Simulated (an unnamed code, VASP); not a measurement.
## Two plane-wave programs on O

```xyz
2
Lattice="9.0000 0.0000 0.0000 0.0000 9.5000 0.0000 0.0000 0.0000 10.0000" Properties=species:S:1:pos:R:3 pbc="T T T"
O     4.5000    4.7500    4.3850
O     4.5000    4.7500    5.6150
```

Alike in both runs: task relaxation of the atoms; functional PBEsol; k mesh 1 × 1 × 1; occupations fermi-dirac, width 0.05 eV; collinear spin.

|  | VASP | unnamed code |
| --- | --- | --- |
| version | VASP 6.6.1 | unnamed code |
| potentials or method | VASP PAW PBE potentials, release 64 (O), cutoff 520 eV | plane waves, PAW |
| valence electrons in the cell | 12 | 12 |

|  | VASP | unnamed code | unnamed code less VASP |
| --- | --- | --- | --- |
| net moment per atom (μB) | 1.00 | 1.00 | 0.000 |
| size of the moment on the site where the two differ most (μB) | 0.81 | 0.55 | -0.258 |

VASP's potentials were made for PBE, not for PBEsol. Site moments also hang on the region over which each program counts them. The unnamed code's warnings: end state compared, force scf threshold loose, stress scf threshold loose.

Noted on VASP's run: the standard files for N, O and F lose accuracy on very short bonds.
